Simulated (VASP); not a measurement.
Si4HC4: single point with PBE

Si4HC4, a slab with vacuum:

```
CELL_PARAMETERS angstrom
3.09674 0.00000 0.00000
0.00000 4.37945 0.00000
0.00000 0.00000 20.13321
ATOMIC_POSITIONS crystal
Si 0.50000 0.50000 0.19868
Si 0.00000 0.00000 0.27558
Si 0.50000 0.49714 0.35549
Si 0.00000 0.94989 0.41690
C 0.00000 0.25000 0.19868
C 0.50000 0.75000 0.27558
C 0.00000 0.25594 0.35416
C 0.50000 0.75474 0.42880
H 0.00000 0.42140 0.46775
```

- Program: VASP 6.6.1
- Task: single point
- Functional: PBE
- Potentials or basis: VASP PAW PBE potentials, release 64 (Si, C, H)
- Cutoff: 520 eV
- k mesh: 9 × 6 × 1
- Occupations: gaussian, width 0.05 eV
- Spin: collinear spin
- Starting moments: [0.0, 0.0, 0.0, 0.0, 0.0, 0.0, 0.0, 0.0, 1.0] μB

```json
{"Largest force": "3.074 eV/Å", "Net moment": "0.42 μB per cell", "Site moments": "Si -0.03, +0.00, +0.01 (each value once); C +0.07, +0.00, +0.03, +0.04; H +0.08 μB", "Valence electrons inside the program's atomic spheres": "Si 1.60, 1.64, 1.66, 1.69; C 2.38, 2.49, 2.54 (each value once); H 0.40"}
```

Forces on the atoms (eV/Å):
```
Si   0.000 -2.699  1.471
Si   0.000  0.505 -1.196
Si   0.000 -0.219 -0.499
Si   0.000  2.001  1.801
C    0.000  1.823 -0.235
C    0.000  0.532  0.051
C    0.000 -0.436 -1.145
C    0.000 -0.767 -0.228
H    0.000 -0.740 -0.019
```

Levels at points of the mesh, in eV from the Fermi level:
Spin up:
| k point | band 14 | band 15 | band 16 | band 17 | band 18 | band 19 | band 20 | band 21 |
| --- | --- | --- | --- | --- | --- | --- | --- | --- |
| (0.00, 0.00, 0.00) | -1.83 | -0.92 | -0.86 | 0.08 | 1.24 | 1.43 | 3.49 | 4.10 |
| (0.00, 0.50, 0.00) | -2.01 | -1.55 | -0.89 | -0.29 | 0.54 | 3.33 | 3.63 | 4.38 |
Spin down:
| k point | band 12 | band 13 | band 14 | band 15 | band 16 | band 17 | band 18 | band 19 | band 20 | band 21 |
| --- | --- | --- | --- | --- | --- | --- | --- | --- | --- | --- |
| (0.00, 0.00, 0.00) | -2.89 | -2.60 | -1.79 | -0.88 | -0.72 | 0.28 | 1.28 | 1.55 | 3.49 | 4.14 |
| (0.00, 0.50, 0.00) | -2.57 | -2.39 | -1.82 | -1.50 | -0.69 | 0.04 | 0.44 | 3.38 | 3.74 | 4.46 |

Wall time 7.1 min on 1 thread of Intel(R) Xeon(R) 6975P-C (Granite Rapids) (shared host), peak memory 0.59 GiB.

Caveat: a moment this small can come from the mesh or the smearing.
